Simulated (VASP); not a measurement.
Runs of VASP 6.6.1 on GaSb. The structure is that of space group F-43m (No. 216), or close to it. The cells are those of the table. 

```csv
task,cell,gap on the mesh (eV),pressure (GPa)
single point,"a = 4.207 Å, angles 60.0°, 2 atoms",0.53,5.1
relaxation of cell and atoms,"relaxed to -2 GPa from a = 4.326 Å, angles 60.0°, 2 atoms",none,-2.0
single point,"a = 4.324 Å, angles 60.0°, 2 atoms",none,(a)
relaxation of cell and atoms,"relaxed to 2 GPa from a = 4.326 Å, angles 60.0°, 2 atoms",0.27,2.0
single point,"a = 4.269 Å, angles 60.0°, 2 atoms",0.27,2.1
```

Alike in all rows: level PBEsol; potentials or basis VASP PAW PBE potentials, release 64 (Ga_d, Sb); no spin polarisation; k mesh 6 × 6 × 6; cutoff (eV) 500; smearing gaussian 0.02 eV.

Task: Estimate the missing entries.

Result: (a) 0.1.

Caveats: semilocal functionals underestimate gaps, and a narrow one can read as zero; the PAW data sets were made with another functional, which shifts forces and pressure a little; spin-orbit coupling is left out, which moves the levels of the heavy elements; the cell is relaxed towards a set pressure, so the run minimises the enthalpy, not the energy (at least some runs); the cell stands under pressure (at least some runs).

A k mesh can miss the band edges, and the runs leave out spin-orbit coupling on Ga, Sb.

A gap of «none» marks levels without a gap at the run's occupations.

Wall time of the runs with 2 atoms in the input: PBEsol single point (3 runs), 7.7 to 27 s each; PBEsol cell relaxation (2 runs), 28 to 32 s each. They ran on one MPI rank of Intel Xeon (Emerald Rapids) or Intel Xeon 8481C. Launch command: `mpirun -np 1 vasp_std > vasp.out`. This isn't a like-for-like benchmark. The hosts were shared with other jobs, which can slow a run.
